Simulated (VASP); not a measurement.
# SiH2C: single point with HSE06

The system is SiH2C, a slab with vacuum.

```xyz
4
Lattice="3.1033 0.0000 0.0000 -1.5517 2.6204 0.0000 0.0000 0.0000 29.8707" Properties=species:S:1:pos:R:3 pbc="T T T"
C     0.0000    1.7376   10.2981
Si    1.5517    0.8774    9.7182
H     0.0000    1.7391   11.3980
H     1.5517    0.8867    8.2312
```

This cell differs from its parent crystal: uniaxial y strain -2.5%.

```json
{
  "Program": "VASP 6.6.1",
  "Task": "single point",
  "Functional": "HSE06",
  "Potentials or basis": "VASP PAW PBE potentials, release 64 (C, Si, H)",
  "Cutoff": "520 eV",
  "k mesh": "6 × 6 × 1",
  "Occupations": "gaussian, width 0.01 eV",
  "Spin": "no spin polarisation",
  "Dipole correction": "yes",
  "Grid for exact exchange (PRECFOCK)": "Normal",
  "Further INCAR settings": "ALGO = Normal; EDIFF = 1e-06; NBANDS = 13",
  "Share of exact exchange": "0.25",
  "Screening parameter": "0.2079 1/Å"
}
```

- Largest force: 0.006 eV/Å
- Band gap on the k mesh: 4.27 eV

Forces on the atoms (eV/Å):
```
C    0.000 -0.004 -0.004
Si   0.000  0.001 -0.006
H    0.000  0.003  0.004
H    0.000  0.000  0.006
```

Levels at points of the mesh, in eV from the valence-band top:
| k point | band 1 | band 2 | band 3 | band 4 | band 5 | band 6 | band 7 | band 8 | band 9 | band 10 |
| --- | --- | --- | --- | --- | --- | --- | --- | --- | --- | --- |
| (0.00, 0.00, 0.00) | -15.25 | -8.06 | -2.93 | -0.26 | 0.00 | 4.27 | 4.99 | 5.66 | 6.18 | 6.69 |
| (0.50, 0.00, 0.00) | -12.44 | -8.24 | -5.18 | -2.75 | -1.83 | 5.11 | 7.28 | 7.92 | 9.23 | 9.89 |
| (0.00, 0.50, 0.00) | -12.31 | -8.08 | -5.13 | -2.65 | -2.20 | 4.88 | 7.08 | 8.11 | 9.37 | 10.08 |

Wall time 20 min on 1 thread of Oxide Virtual Turin-like Processor, on a shared host, peak memory 0.47 GiB.

Caveat: the cell differs from its parent crystal (uniaxial y strain -2.5%); the PAW data sets were made with another functional, which shifts forces and pressure a little.
